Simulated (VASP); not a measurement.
Here is a VASP 6.6.1 calculation.

POSCAR

```
GaN
1.0
    0.1055765035      2.2535006075      2.2535006075
    2.2535006075      0.1055765035      2.2535006075
    2.3590771110      2.3590771110      0.0000000000
Ga N
1 1
Direct
    0.0000000000      0.0000000000      0.0000000000
    0.7500000000      0.7500000000      0.7500000000
```

File INCAR.step1:

```
PREC     = Accurate       # precision mode
ENCUT    = 1460           # plane-wave cutoff, eV
ISMEAR   = 0              # smearing method
SIGMA    = 0.05           # smearing width, eV
LREAL    = False          # projectors in reciprocal space
LASPH    = True           # aspherical terms in the spheres
NELM     = 120            # most SCF steps
NBANDS   = 16             # bands
GGA      = PE             # functional
ALGO     = Normal         # electronic algorithm
EDIFF    = 1E-5           # SCF threshold, eV
LWAVE    = True           # write WAVECAR
LCHARG   = False          # write CHGCAR
GGA_COMPAT= False
```

File INCAR.step2:

```
PREC     = Accurate       # precision mode
ENCUT    = 1460           # plane-wave cutoff, eV
EDIFF    = 1E-6           # SCF threshold, eV
ISMEAR   = 0              # smearing method
SIGMA    = 0.05           # smearing width, eV
LREAL    = False          # projectors in reciprocal space
LASPH    = True           # aspherical terms in the spheres
NELM     = 120            # most SCF steps
ALGO     = Normal         # electronic algorithm
ISIF     = 2              # what is computed and relaxed
LWAVE    = False          # write WAVECAR
LCHARG   = False          # write CHGCAR
METAGGA  = R2SCAN         # meta-GGA
LMIXTAU  = True         
NBANDS   = 16             # bands
ISTART   = 1            
GGA_COMPAT= False
```

Contents of KPOINTS:

```
Automatic mesh
0
Gamma
  10 10 10
```

Potentials or basis: VASP PAW PBE potentials, release 64 (Ga_d, N_h).

Launch:

```sh
$ cat potpaw_PBE.64/Ga_d/POTCAR potpaw_PBE.64/N_h/POTCAR > POTCAR
$ cp INCAR.step1 INCAR
$ mpirun -np 1 vasp_std > vasp.out
$ cp INCAR.step2 INCAR
$ mpirun -np 1 vasp_std > vasp.out
```

(1) What does it give for the largest force?

(2) What does it give for the pressure?

(3) Predict the band gap on the k mesh.

Answers

(1) 0.817 eV/Å.

(2) 2.2 GPa.

(3) 1.76 eV.

Caveat: the cell differs from its parent crystal (strain +0.0937 x Voigt [0, 0, 0, 0, 0, 1]); the PAW data sets were made with another functional, which shifts forces and pressure a little.

Cost: the r2SCAN single point behind this (2 atoms in its input) took 15 min of wall time on one MPI rank of Intel Xeon Platinum 8488C (Sapphire Rapids). The host was shared, so the time is rough.
